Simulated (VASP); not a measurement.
Write the native input for VASP 6.6.1 that does the following.

```
Task                   : relaxation of cell and atoms
Functional             : LDA
Potentials or basis    : VASP PAW LDA potentials, release 64 (N)
Cutoff                 : 600 eV
k mesh                 : 24 × 24 × 24
Occupations            : gaussian, width 0.1 eV
Spin                   : no spin polarisation
Dipole correction      : no
Further INCAR settings : ALGO = Normal; EDIFF = 1e-07; IBRION = 2; EDIFFG = -0.005; NSW = 100; ISIF = 3
```

The structure of N lies in POSCAR:

```
N
1.0
    0.0000000000      1.5217471438      1.5217471438
    1.5217471438      0.0000000000      1.5217471438
    1.5217471438      1.5217471438      0.0000000000
N
1
Direct
    0.0000000000      0.0000000000      0.0000000000
```

These files were run (other wordings do the same):

INCAR

```
SYSTEM = N
PREC = Accurate
ENCUT = 600
EDIFF = 1E-7
ISMEAR = 0
SIGMA = 0.1
LREAL = .FALSE.
LASPH = .TRUE.
NELM = 120
ALGO = Normal
ISIF = 3
LWAVE = .FALSE.
LCHARG = .FALSE.
GGA = CA
IBRION = 2
NSW = 100
EDIFFG = -0.005
GGA_COMPAT = .FALSE.
NELMIN = 4
```

KPOINTS

```
regular mesh
0
G
  24 24 24
  0 0 0
```

Potentials or basis: VASP PAW LDA potentials, release 64 (N).

The run is started by

```bash
$ cat potpaw_LDA.64/N/POTCAR > POTCAR
$ mpirun -np 1 vasp_std > vasp.out
```

Results of the run:

```
Relaxed volume                        : 7.06 Å³/atom
Relaxed cell                          : a = 2.153 Å, b = 2.153 Å, c = 2.153 Å, α = 60.00°, β = 60.00°, γ = 60.00°
Space group after relaxing (to 0.1 Å) : Fm-3m (No. 225)
Energy gained by relaxing             : 0.0 meV/atom
Ionic steps                           : 3
Pressure after relaxing               : 0.0 GPa
Band gap on the k mesh                : zero (an odd number of electrons rules out a gap without spin polarisation)
```

Caveat: an odd number of electrons without spin polarisation forces a metal; a magnetic or distorted state may lie lower.

Wall time 25 s on 1 thread of Intel Xeon 8481C, with other jobs on the host, peak memory 0.13 GiB.
